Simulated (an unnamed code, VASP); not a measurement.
# Two plane-wave programs on N

```
CELL_PARAMETERS angstrom
5.03020 0.00000 0.00000
0.00000 7.11378 0.00000
0.00000 0.00000 24.39835
ATOMIC_POSITIONS crystal
N 0.50758 0.08876 0.70638
N 0.71051 0.03038 0.70795
```

Alike in both runs: task single point; functional PBE; dispersion D3(BJ); k mesh 3 × 2 × 1; occupations gaussian, width 0.05 eV; no spin polarisation.

|  | VASP | unnamed code |
| --- | --- | --- |
| version | VASP 6.6.1 | unnamed code |
| potentials or method | VASP PAW PBE potentials, release 64 (N_h) | scalar-relativistic, plane waves, PAW |
| plane-wave cutoff (eV) | 1000 | 420 |
| valence electrons in the cell | 10 | 10 |

VASP gave:

```
gap on the k mesh at the Fermi level (eV) : 8.16
rms of the force components (eV/Å)        : 0.005
```

Question: Which values does the unnamed code return?

Answer: gap on the k mesh at the Fermi level (eV): 8.15; rms of the force components (eV/Å): 0.035.

Atom by atom the forces differ by 0.039 eV/Å (rms over components).

The k mesh is coarse, so the values compare programs but aren't converged.

How long it took:

|  | VASP | unnamed code |
| --- | --- | --- |
| wall time | not given | 1.2 s |
| run on | 1 core | 4 threads |
| processor | Intel Xeon 6975P-C (Granite Rapids) | Arm Neoverse V2 |
| launch command | `mpirun -np 1 vasp_std > vasp.out` | `dft run input.yaml --threads 4 --pin off --max-ram 10240MiB --backend cpu --events-out ev --progress --plain --runs-dir out` |

Each time is that of a single run on a host shared with other jobs, which can slow it. A run may also have computed things that aren't shown. The unnamed code was a development build. These times show the scale of the cost.
